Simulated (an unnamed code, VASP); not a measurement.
# One calculation of SnO, two programs

```
Sn O
1.0
     3.81370    0.00000    0.00000
     0.00000    3.81370    0.00000
     0.00000    0.00000    4.88691
Sn O
2 2
Direct
  0.50000 0.00000 0.76463
  0.00000 0.50000 0.23537
  0.00000 0.00000 0.00000
  0.50000 0.50000 0.00000
```

Alike in both runs: task relaxation of cell and atoms; functional RPBE; dispersion D3(BJ); k mesh 7 × 7 × 6; occupations fermi-dirac, width 0.05 eV; no spin polarisation.

|  | VASP | unnamed code |
| --- | --- | --- |
| version | VASP 6.6.1 | unnamed code |
| potentials or method | VASP PAW PBE potentials, release 64 (Sn_d, O) | unnamed-code PAW |
| plane-wave cutoff (eV) | 600 | 420 |
| valence electrons in the cell | 40 | 40 |

```tsv
	VASP	unnamed code	unnamed code less VASP
gap on the k mesh at the Fermi level, each at its own relaxed structure (eV)	none	none	-
relaxed volume (Å³/atom)	14.07	14.07	-0.004
relaxed length of the cell vector where the two differ most in proportion (Å)	4.190	4.187	-0.0030
```

VASP's potentials were made for PBE, not for RPBE. A gap of «none» marks a metal or a gap that the smearing closes.

Noted on VASP's run: the volume moved by over 15 %. Noted on the unnamed code's run: the volume moved by over 15 %; the plane-wave basis is chosen anew once the cell has moved, so the energies of steps on either side of that aren't comparable.

Cost of the runs:

|  | VASP | unnamed code |
| --- | --- | --- |
| wall time | not given | 14 s |
| run on | 1 core | 2 threads |
| processor | Intel Xeon 8259CL | Intel Xeon Platinum 8488C (Sapphire Rapids) |
| launch command | `mpirun -np 1 vasp_std > vasp.out` | `dft run input.yaml --threads 2 --pin off --max-ram 5632MiB --backend cpu --events-out ev --progress --plain --runs-dir out` |

Each run was timed once on a host shared with other jobs, which can slow it. The unnamed code's time covers its whole relaxation, of 10 steps. The unnamed code was a development build.
